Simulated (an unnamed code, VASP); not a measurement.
**One calculation of Li3LaPb2, two programs**

```
Li La Pb
1.0
     4.71390    0.00000    0.00000
    -2.35695    4.08236    0.00000
     0.00000    0.00000    7.56379
Li La Pb
3 1 2
Direct
  0.33330 0.66670 0.64600
  0.66670 0.33330 0.35400
  0.00000 0.00000 0.50000
  0.00000 0.00000 0.00000
  0.33330 0.66670 0.25575
  0.66670 0.33330 0.74425
```

Alike in both runs: task single point; functional PBE; k mesh 8 × 8 × 5; occupations gaussian, width 0.0318 eV; no spin polarisation.

|  | VASP | unnamed code |
| --- | --- | --- |
| version | VASP 6.6.1 | unnamed code |
| potentials or method | VASP PAW PBE potentials, release 64 (Li_sv, La, Pb_d) | PAW plane waves |
| plane-wave cutoff (eV) | 520 | 420 |
| valence electrons in the cell | 48 | 48 |

```tsv
	VASP	unnamed code	unnamed code less VASP
rms of the force components (eV/Å)	0.028	0.029	+0.0014
```

Atom by atom the forces differ by 0.002 eV/Å (rms over components). With one functional, cell and mesh, what is left measures potentials, basis and numerics. The unnamed code's warnings: structure snapped to symmetry.

Spin-orbit coupling is off throughout. Noted on VASP's run: the cutoff is under 1.25 times that of the potentials, so the pressure is a little rough.
